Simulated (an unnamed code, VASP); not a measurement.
## One calculation of SiC, two programs

The input INCAR:

```
PREC = Accurate ; ENCUT = 520
EDIFF = 1E-7 ; ISMEAR = 0
SIGMA = 0.05 ; LREAL = False
LASPH = True ; NELM = 80
ALGO = Normal ; ISIF = 2
LWAVE = False ; LCHARG = False
GGA = PE ; NBANDS = 26
```

The input KPOINTS:

```
Automatic mesh
0
Gamma
  10 10 3
```

The input POSCAR:

```
SiC
1.0
   -3.0759982064      0.0000000000      0.0000000000
   -1.5379991032     -2.6638925888      0.0000000000
   -1.9226526789     -1.1100440417     10.0960000000
Si C
4 4
Direct
    0.0609157083      0.0609157083      0.6537500000
    0.2692657083      0.2692657083      0.1537500000
    0.2900740417      0.2900740417      0.9037500000
    0.4984240417      0.4984240417      0.4037500000
   -0.0192990417     -0.0192990417      0.8462500000
    0.1890509583      0.1890509583      0.3462500000
    0.6265592917      0.6265592917      0.0962500000
    0.4182092917      0.4182092917      0.5962500000
```

Input for the unnamed code:

```yaml
crystal:
  lattice:
    - [-3.0759982064, 0.0, 0.0]
    - [-1.5379991032, -2.6638925888, 0.0]
    - [-1.9226526789, -1.1100440417, 10.096]
  atoms:
    - { symbol: Si, position: [0.0609157083, 0.0609157083, 0.65375] }
    - { symbol: Si, position: [0.2692657083, 0.2692657083, 0.15375] }
    - { symbol: Si, position: [0.2900740417, 0.2900740417, 0.90375] }
    - { symbol: Si, position: [0.4984240417, 0.4984240417, 0.40375] }
    - { symbol: C, position: [-0.0192990417, -0.0192990417, 0.84625] }
    - { symbol: C, position: [0.1890509583, 0.1890509583, 0.34625] }
    - { symbol: C, position: [0.6265592917, 0.6265592917, 0.09625] }
    - { symbol: C, position: [0.4182092917, 0.4182092917, 0.59625] }
basis:
  ecutwfc: 420
kpoints:
  mp_grid: { grid: [10, 10, 3] }
hamiltonian:
  xc: pbe
scf:
  occupations: { method: gaussian, width: 0.05 }
output:
  forces: true
  stress: true
  eigenvalues: true
```

Alike in both runs: task single point; functional PBE; k mesh 10 × 10 × 3; occupations gaussian, width 0.05 eV; no spin polarisation.

|  | VASP | unnamed code |
| --- | --- | --- |
| version | VASP 6.6.1 | unnamed code |
| potentials or method | VASP PAW PBE potentials, release 64 (Si, C) | scalar-relativistic, plane waves, PAW |
| plane-wave cutoff (eV) | 520 | 420 |
| valence electrons in the cell | 32 | 32 |

|  | VASP | unnamed code | unnamed code less VASP |
| --- | --- | --- | --- |
| gap on the k mesh at the Fermi level (eV) | 0.28 | 0.28 | +0.006 |
| least direct gap on the mesh (eV) | 1.09 | 1.09 | +0.007 |
| pressure (GPa) | 2.1 | 2.2 | +0.05 |
| traceless stress, the component that is largest in VASP (GPa) | 3.19 | 3.18 | -0.006 |
| rms of the force components (eV/Å) | 0.423 | 0.424 | +0.0015 |

Atom by atom the forces differ by 0.004 eV/Å (rms over components).

Run times:

|  | unnamed code | VASP |
| --- | --- | --- |
| wall time | 7.5 s | not given |
| run on | 2 threads | 1 core |
| processor | Arm Neoverse V1 | AMD EPYC 9755 |
| launch command | `dft run input.yaml --threads 2 --pin off --max-ram 5120MiB --backend cpu --events-out ev --progress --plain --runs-dir out` | `mpirun -np 1 vasp_std > vasp.out` |

Each run was timed once on a host shared with other jobs, which can slow it. A time includes anything else that the run computed. The unnamed code was a development build.
